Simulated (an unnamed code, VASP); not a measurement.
LaAgS2: VASP beside the unnamed code

```
CELL_PARAMETERS angstrom
4.22197 0.00000 0.00000
0.00000 5.45386 0.00000
0.00000 0.00000 7.63823
ATOMIC_POSITIONS crystal
Ag 0.00000 0.00000 0.85941
Ag 0.50000 0.50000 0.14059
S 0.00000 0.50000 0.90810
S 0.50000 0.00000 0.09190
S 0.00000 0.50000 0.41008
S 0.50000 0.00000 0.58992
La 0.00000 0.00000 0.32449
La 0.50000 0.50000 0.67551
```

Alike in both runs: task single point; functional PBE; k mesh 6 × 4 × 4; no spin polarisation.

|  | VASP | unnamed code |
| --- | --- | --- |
| version | VASP 6.6.1 | unnamed code |
| potentials or method | VASP PAW PBE potentials, release 64 (Ag, S, La) | plane waves, PAW |
| plane-wave cutoff (eV) | 520 | 420 |
| occupations | gaussian, width 0.01 eV | fixed |
| valence electrons in the cell | 68 | 84 |

```csv
,VASP,unnamed code,unnamed code less VASP
gap on the k mesh at the Fermi level (eV),1.51,1.50,-0.010
pressure (GPa),4.7,4.8,+0.15
rms of the force components (eV/Å),0.092,0.095,+0.0033
```

VASP's potentials hold 68 valence electrons a cell and the unnamed code's 84, so a difference there can come from the potentials and not from the codes.

Neither program's run includes spin-orbit coupling.

Time and hardware:

|  | VASP | unnamed code |
| --- | --- | --- |
| wall time | not given | 12 s |
| run on | 1 core | 2 threads |
| processor | AMD EPYC 9R45 (Zen 5) | Arm Neoverse V1 |
| launch command | `mpirun -np 1 vasp_std > vasp.out` | `dft run input.yaml --threads 2 --pin off --max-ram 3686MiB --backend cpu --events-out ev --progress --plain --runs-dir out` |

Each run was timed once on a host shared with other jobs, which can slow it. A run may also have computed things that aren't shown. The unnamed code was a development build. These times show the scale of the cost.
